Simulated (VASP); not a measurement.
# Cr (P6_3/mmc) in VASP: single point with r2SCAN

Aim: the single point of Cr with r2SCAN.

All numbers are computed with VASP 6.6.1; they aren't measurements. Logs are shortened: lines on timing, memory, paths and dates and some standing lists are left out, and cuts for length are marked.

**1. The cell of the first run**

The structure is hexagonal, space group P6_3/mmc (No. 194). The conventional cell has a = 2.536 Å, b = 2.536 Å, c = 4.718 Å, α = 90.00°, β = 90.00°, γ = 120.00°. Within 3.3 Å of Cr (site symmetry -6m2) lie 12 Cr at 2.54 to 2.78 Å.

**2. Single point, r2SCAN**

File POSCAR:

```
Cr
1.0
    2.5364700000      0.0000000000      0.0000000000
   -1.2682350000      2.1966490000      0.0000000000
    0.0000000000      0.0000000000      4.7176440000
Cr
2
Direct
    0.3333300000      0.6666700000      0.2500000000
    0.6666600000      0.3333300000      0.7500000000
```

File INCAR.step1:

```
PREC     = Accurate       # precision mode
ENCUT    = 520            # plane-wave cutoff, eV
ISMEAR   = -1             # smearing method
SIGMA    = 0.1            # smearing width, eV
LREAL    = False          # projectors in reciprocal space
LASPH    = True           # aspherical terms in the spheres
NELM     = 60             # most SCF steps
NBANDS   = 19             # bands
GGA      = PE             # functional
ALGO     = Normal         # electronic algorithm
EDIFF    = 1E-4           # SCF threshold, eV
LWAVE    = True           # write WAVECAR
LCHARG   = False          # write CHGCAR
```

File INCAR.step2:

```
PREC     = Accurate       # precision mode
ENCUT    = 520            # plane-wave cutoff, eV
EDIFF    = 1E-7           # SCF threshold, eV
ISMEAR   = -1             # smearing method
SIGMA    = 0.1            # smearing width, eV
LREAL    = False          # projectors in reciprocal space
LASPH    = True           # aspherical terms in the spheres
NELM     = 60             # most SCF steps
ALGO     = Normal         # electronic algorithm
ISIF     = 2              # what is computed and relaxed
LWAVE    = False          # write WAVECAR
LCHARG   = False          # write CHGCAR
METAGGA  = R2SCAN         # meta-GGA
LMIXTAU  = True         
NBANDS   = 19             # bands
ISTART   = 1
```

File KPOINTS:

```
regular mesh
0
Gamma
  15 15 7
```

Potentials or basis: VASP PAW PBE potentials, release 64 (Cr_pv).

Command:

```console
$ cat potpaw_PBE.64/Cr_pv/POTCAR > POTCAR
$ cp INCAR.step1 INCAR
$ mpirun -np 1 vasp_std > vasp.out
$ cp INCAR.step2 INCAR
$ mpirun -np 1 vasp_std > vasp.out
```

OUTCAR:

```text
PREC = Accurate
   ENCUT = 520
   EDIFF = 1E-7
   ISMEAR = -1
   LREAL = False
   LASPH = True
   NELM = 60
   ISIF = 2
   METAGGA = R2SCAN
   ISTART = 1

 ion  position               nearest neighbor table
   1  0.333  0.667  0.250-   2 2.78   2 2.78   2 2.78   2 2.78   2 2.78   2 2.78
   2  0.667  0.333  0.750-   1 2.78   1 2.78   1 2.78   1 2.78   1 2.78   1 2.78

  LATTYP: Found a hexagonal cell.
 ALAT       =     2.5364700000
 C/A-ratio  =     1.8599250139

  Lattice vectors:

 A1 = (   2.5364700000,   0.0000000000,   0.0000000000)
 A2 = (  -1.2682350000,   2.1966490000,   0.0000000000)
 A3 = (   0.0000000000,   0.0000000000,   4.7176440000)

Analysis of symmetry for initial positions (statically):
=====================================================================
 Subroutine PRICEL returns:
 Original cell was already a primitive cell.

 Routine SETGRP: Setting up the symmetry group for a
 hexagonal supercell.

 Subroutine GETGRP returns: Found  8 space group operations
 (whereof  2 operations were pure point group operations)
 out of a pool of 24 trial point group operations.

The static configuration has the point symmetry C_2 .
 The point group associated with its full space group is D_2h.

Analysis of symmetry for dynamics (positions and initial velocities):
=====================================================================
 Subroutine PRICEL returns:
 Original cell was already a primitive cell.

 Routine SETGRP: Setting up the symmetry group for a
 hexagonal supercell.

 Subroutine GETGRP returns: Found  8 space group operations
 (whereof  2 operations were pure point group operations)
 out of a pool of 24 trial point group operations.

The dynamic configuration has the point symmetry C_2 .
 The point group associated with its full space group is D_2h.

 Subroutine INISYM returns: Found  8 space group operations
 (whereof  2 operations are pure point group operations),
 and found     1 'primitive' translations

----------------------------------------------------------------------------------------

                                     Primitive cell

  volume of cell :      26.2855

  direct lattice vectors                    reciprocal lattice vectors
     2.536470000  0.000000000  0.000000000     0.394248700  0.227619433  0.000000000
    -1.268235000  2.196649000  0.000000000     0.000000000  0.455238866  0.000000000
     0.000000000  0.000000000  4.717644000     0.000000000  0.000000000  0.211970212

  length of vectors
     2.536470000  2.536471337  4.717644000     0.455239106  0.455238866  0.211970212

  position of ions in fractional coordinates (direct lattice)
     0.333330000  0.666670000  0.250000000
     0.666660000  0.333330000  0.750000000

  ion indices of the primitive-cell ions
   primitive index   ion index
                 1           1
                 2           2

----------------------------------------------------------------------------------------

 KPOINTS: regular mesh

Automatic generation of k-mesh.
 Grid dimensions read from file:
 generate k-points for:   15   15    7

 Generating k-lattice:

  Cartesian coordinates                     Fractional coordinates (reciprocal lattice)
     0.026283247  0.015174629  0.000000000     0.066666667 -0.000000000  0.000000000
     0.000000000  0.030349258  0.000000000     0.000000000  0.066666667  0.000000000
     0.000000000  0.000000000  0.030281459     0.000000000  0.000000000  0.142857143

  Length of vectors
     0.030349274  0.030349258  0.030281459

  Shift w.r.t. Gamma in fractional coordinates (k-lattice)
     0.000000000  0.000000000  0.000000000

 Subroutine IBZKPT returns following result:
 ===========================================

 Found    256 irreducible k-points:

 Following reciprocal coordinates:
            Coordinates               Weight
  0.000000  0.000000  0.000000      1.000000
  0.066667  0.000000  0.000000      4.000000
  0.000000  0.066667  0.000000      2.000000
  0.133333  0.000000  0.000000      4.000000
  0.000000  0.133333  0.000000      2.000000
  0.200000  0.000000  0.000000      4.000000
[... 16 lines left out ...]
 -0.266667  0.200000  0.000000      4.000000
  0.266667  0.066667  0.000000      4.000000
 [... further k-points ...]
   k-points           NKPTS =    256   k-points in BZ     NKDIM =    256   number of bands    NBANDS=     19
   number of dos      NEDOS =    301   number of ions     NIONS =      2
   total plane-waves  NPLWV =  14400
   dimension x,y,z NGX =    20 NGY =   20 NGZ =   36
   dimension x,y,z NGXF=    40 NGYF=   40 NGZF=   72
   ions per type =               2
   NGX,Y,Z   is equivalent  to a cutoff of  13.11, 13.11, 12.69 a.u.
   NGXF,Y,Z  is equivalent  to a cutoff of  26.22, 26.22, 25.37 a.u.
 SYSTEM =  unknown system
   PREC   = accura    normal or accurate (medium, high low for compatibility)
   ISTART =      1    job   : 0-new  1-cont  2-samecut
   ICHARG =      0    charge: 1-file 2-atom 10-const
   ISPIN  =      1    spin polarized calculation?
   LNONCOLLINEAR =      F non collinear calculations
   LSORBIT =      F    spin-orbit coupling
   LASPH  =      T    aspherical Exc in radial PAW
   ENCUT  =  520.0 eV  38.22 Ry    6.18 a.u.   4.72  4.72  8.77*2*pi/ulx,y,z
   NELM   =     60;   NELMIN=  2; NELMDL=  0     # of ELM steps
   EDIFF  = 0.1E-06   stopping-criterion for ELM
   LREAL  =      F    real-space projection
   EDIFFG = 0.1E-05   stopping-criterion for IOM
   NSW    =      0    number of steps for IOM
   IBRION =     -1    ionic relax: 0-MD 1-quasi-New 2-CG
   NFREE  =      0    steps in history (QN), initial steepest desc. (CG)
   ISIF   =      2    stress and relaxation
   ISYM   =      2    0-nonsym 1-usesym 2-fastsym
   POTIM  = 0.5000    time-step for ionic-motion
   TEBEG  =    0.0;   TEEND  =   0.0 temperature during run
   PSTRESS=    0.0 pullay stress
   NELECT =      24.0000    total number of electrons
   NUPDOWN=      -1.0000    fix difference up-down
   EMIN   =  10.00;   EMAX   =-10.00  energy-range for DOS
   EFERMI =   0.00;   METHOD = LEGACY
   ISMEAR =    -1;   SIGMA  =   0.10  broadening in eV -4-tet -1-fermi 0-gaus
   EFERMI_NEDOS =   21; number of points for ismear=-14 and -15
   IALGO  =     38    algorithm
   IMIX   =      4    mixing-type and parameters
     AMIX     =   0.40;   BMIX     =  1.00
     AMIX_MAG =   1.60;   BMIX_MAG =  1.00
  volume/ion in A,a.u.               =      13.14        88.69
  Fermi-wavevector in a.u.,A,eV,Ry     =   1.588206  3.001273 34.319295  2.522397
  Thomas-Fermi vector in A             =   2.687245
   LORBIT       =      0    0 simple, 1 ext, 2 COOP (PROOUT), +10 PAW based schemes
   METAGGA = R2SCAN    functional components
   LHFCALC =     F    Hartree Fock is set to
   AEXX    =    0.0000 exact exchange contribution
   IVDW    =     0    specifies the selected vdW correction
   LEPSILON=     F    determine dielectric tensor
   LRPA    =     F    only Hartree local field effects (RPA)
 non-spin polarized calculation
  energy-cutoff  :      520.00
  volume of cell :       26.29
 maximum number of plane-waves:       732
   NGX =  9   NGY =  9   NGZ = 17

 number of electron      24.0000010 magnetization

 Free energy of the ion-electron system (eV)
  ---------------------------------------------------
  ext. energy  EPLUGINS =         0.00000000
  ---------------------------------------------------
  free energy    TOTEN  =       -28.49955454 eV

  energy without entropy =      -28.40980323  energy(sigma->0) =      -28.45467889

 E-fermi :   9.1064     XC(G=0): -14.1167

 val. band max:        9.1063615999   @ k =   0.0000   0.3333   0.2857
 cond. band min:       9.1063923190   @ k =   0.3333   0.0000   0.2857
 fundamental gap:      0.0000307191
 Fermi energy:         9.1063773130

 k-point     1 :       0.0000    0.0000    0.0000
  band No.  band energies     occupation
      1     -35.7884      2.00000
      2     -35.3455      2.00000
      3     -35.1121      2.00000
      4     -35.1121      2.00000
      5     -35.0746      2.00000
      6     -35.0746      2.00000
[... 11 lines left out ...]
     18      11.1988      0.00000
     19      12.2789      0.00000

 k-point     2 :       0.0667    0.0000    0.0000
  band No.  band energies     occupation
      1     -35.7793      2.00000
      2     -35.3453      2.00000
      3     -35.1439      2.00000
      4     -35.1203      2.00000
      5     -35.1069      2.00000
      6     -35.0809      2.00000
[... 11 lines left out ...]
     18      11.5496      0.00000
     19      12.2784      0.00000

 k-point     3 :       0.0000    0.0667    0.0000
  band No.  band energies     occupation
      1     -35.7793      2.00000
      2     -35.3453      2.00000
      3     -35.1439      2.00000
      4     -35.1203      2.00000
      5     -35.1069      2.00000
      6     -35.0809      2.00000
[... 11 lines left out ...]
     18      11.5497      0.00000
     19      12.2784      0.00000

 k-point     4 :       0.1333    0.0000    0.0000
  band No.  band energies     occupation
      1     -35.7530      2.00000
      2     -35.3451      2.00000
      3     -35.2338      2.00000
      4     -35.1973      2.00000
      5     -35.1433      2.00000
      6     -35.0987      2.00000
[... 11 lines left out ...]
     18      12.2768      0.00000
     19      12.3771      0.00000

 k-point     5 :       0.0000    0.1333    0.0000
  band No.  band energies     occupation
      1     -35.7530      2.00000
      2     -35.3451      2.00000
      3     -35.2338      2.00000
      4     -35.1973      2.00000
      5     -35.1433      2.00000
      6     -35.0987      2.00000
[... 11 lines left out ...]
     18      12.2768      0.00000
     19      12.3772      0.00000

 k-point     6 :       0.2000    0.0000    0.0000
  band No.  band energies     occupation
      1     -35.7127      2.00000
      2     -35.3661      2.00000
      3     -35.3464      2.00000
      4     -35.3278      2.00000
      5     -35.1765      2.00000
      6     -35.1253      2.00000
[... 11 lines left out ...]
     18      12.2744      0.00000
     19      12.3728      0.00000

 k-point     7 :       0.0000    0.2000    0.0000
  band No.  band energies     occupation
      1     -35.7127      2.00000
      2     -35.3661      2.00000
      3     -35.3464      2.00000
      4     -35.3278      2.00000
      5     -35.1765      2.00000
      6     -35.1253      2.00000
[... 11 lines left out ...]
     18      12.2744      0.00000
     19      12.3728      0.00000

 k-point     8 :       0.2667    0.0000    0.0000
  band No.  band energies     occupation
      1     -35.6631      2.00000
      2     -35.5175      2.00000
      3     -35.4745      2.00000
      4     -35.3509      2.00000
      5     -35.2141      2.00000
      6     -35.1562      2.00000
[... 256 lines left out ...]
 k-point    20 :      -0.2000    0.1333    0.0000
  band No.  band energies     occupation
      1     -35.7282      2.00000
      2     -35.3456      2.00000
      3     -35.3079      2.00000
      4     -35.2809      2.00000
      5     -35.1632      2.00000
      6     -35.1216      2.00000
[... 11 lines left out ...]
     18      12.2754      0.00000
     19      13.0358      0.00000

 k-point    21 :       0.2000    0.0667    0.0000
  band No.  band energies     occupation
      1     -35.6832      2.00000
      2     -35.4467      2.00000
      3     -35.4140      2.00000
      4     -35.3486      2.00000
      5     -35.2038      2.00000
      6     -35.1539      2.00000
[... 11 lines left out ...]
     18      12.2733      0.00000
     19      12.3718      0.00000

 k-point    22 :      -0.0667    0.2667    0.0000
  band No.  band energies     occupation
      1     -35.6832      2.00000
      2     -35.4467      2.00000
      3     -35.4140      2.00000
      4     -35.3486      2.00000
      5     -35.2038      2.00000
      6     -35.1539      2.00000
[... 11 lines left out ...]
     18      12.2733      0.00000
     19      12.3718      0.00000

 k-point    23 :      -0.2667    0.2000    0.0000
  band No.  band energies     occupation
      1     -35.6832      2.00000
      2     -35.4467      2.00000
      3     -35.4140      2.00000
      4     -35.3486      2.00000
      5     -35.2038      2.00000
      6     -35.1539      2.00000
[... 11 lines left out ...]
     18      12.2733      0.00000
     19      12.3718      0.00000

 k-point    24 :       0.2667    0.0667    0.0000
  band No.  band energies     occupation
      1     -35.6320      2.00000
      2     -35.5918      2.00000
      3     -35.5500      2.00000
      4     -35.3557      2.00000
      5     -35.2454      2.00000
      6     -35.1876      2.00000
[... 11 lines left out ...]
     18      12.2737      0.00000
     19      12.3703      0.00000

 [... further k-points ...]
[... 5 lines left out ...]
  --------------------------------------------------------------------------------------
  -------------------------------------------------------------------------------------
  Total       -3.4593063     -3.4595467     -4.0276882      0.0000000      0.0000000      0.0000000
  in kB     -210.8550653   -210.8697165   -245.4996408      0.0000000      0.0000000      0.0000000
  external PRESSURE =    -222.4081409 kB  Pullay stress =       0.0000000 kB

 VOLUME and BASIS-vectors are now :
 -----------------------------------------------------------------------------
  energy-cutoff  :      520.00
  volume of cell :       26.29
      direct lattice vectors                 reciprocal lattice vectors
     2.536470000  0.000000000  0.000000000     0.394248700  0.227619433  0.000000000
    -1.268235000  2.196649000  0.000000000     0.000000000  0.455238866  0.000000000
     0.000000000  0.000000000  4.717644000     0.000000000  0.000000000  0.211970212

 POSITION                                       TOTAL-FORCE (eV/Angst)
 -----------------------------------------------------------------------------------
     -0.00001      1.46444      1.17941        -0.000000      0.000016      0.000000
      1.26822      0.73221      3.53823         0.000000     -0.000016     -0.000000
 -----------------------------------------------------------------------------------
    total drift:                               -0.000000      0.000000     -0.000000

  FREE ENERGIE OF THE ION-ELECTRON SYSTEM (eV)
  ---------------------------------------------------
  free  energy   TOTEN  =       -28.4995545438 eV

  energy  without entropy=      -28.4098032341  energy(sigma->0) =      -28.45467889
```

Wall time 19 min (1 thread of AMD EPYC, shared host); peak memory 0.19 GiB.

Results:

```
Free energy            : -28.4996 eV
Pressure               : -22.2 GPa
Band gap on the k mesh : zero (band 12 reaches 9.96 eV, above the bottom of band 13 at 8.74 eV)
```

Levels at points of the mesh, in eV from the Fermi level:
| k point | band 10 | band 11 | band 12 | band 13 | band 14 | band 15 |
| --- | --- | --- | --- | --- | --- | --- |
| (0.00, 0.00, 0.00) | -0.99 | -0.31 | -0.31 | -0.07 | -0.07 | 1.25 |

Caveat: the PAW data sets were made with another functional, which shifts forces and pressure a little; the run has no spin polarisation. Spin polarisation is off, so any magnetic state and its effect on volume and gap are missing.
